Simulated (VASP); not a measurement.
Set up this calculation in VASP 6.6.1, as the native input.

```yaml
Task: single point
Functional: LDA
Potentials_or_basis: VASP PAW LDA potentials, release 64 (Ga_d, N)
Cutoff: 600 eV
k_mesh: 4 × 4 × 4
Occupations: gaussian, width 0.01 eV
Spin: no spin polarisation
Dipole_correction: no
Further_INCAR_settings: ALGO = Normal; EDIFF = 1e-06; NBANDS = 16
```

The structure of GaN lies in POSCAR:

```
GaN
1.0
    0.0000000000      2.1085153689      2.1085153689
    2.1085153689      0.0000000000      2.1085153689
    2.1085153689      2.1085153689      0.0000000000
Ga N
1 1
Direct
    0.5000000000      0.5000000000      0.5000000000
    0.0000000000      0.0000000000      0.0000000000
```

These files were run (other wordings do the same):

INCAR

```
SYSTEM = GaN
PREC = Accurate ; ENCUT = 600
EDIFF = 1E-6 ; ISMEAR = 0
SIGMA = 0.01 ; LREAL = .FALSE.
LASPH = .TRUE. ; NELM = 120
ALGO = Normal ; ISIF = 2
LWAVE = .FALSE. ; LCHARG = .TRUE.
LELF = .TRUE. ; LVHAR = .TRUE.
NBANDS = 16 ; GGA_COMPAT = .FALSE.
```

KPOINTS

```
Automatic mesh
0
G
  4 4 4
  0 0 0
```

Potentials or basis: VASP PAW LDA potentials, release 64 (Ga_d, N).

Run with:

```console
$ cat potpaw_LDA.64/Ga_d/POTCAR potpaw_LDA.64/N/POTCAR > POTCAR
$ mpirun -np 1 vasp_std > vasp.out
```

Results of the run:

* Pressure: -5.7 GPa
* Band gap on the k mesh: 0.53 eV, indirect (least direct gap 2.88 eV)

Caveat: the k points lie up to 0.65 Å⁻¹ apart.

It took 2.3 s on 1 thread of Intel(R) Xeon(R) 6975P-C (Granite Rapids), on a shared host, peak memory 0.12 GiB.
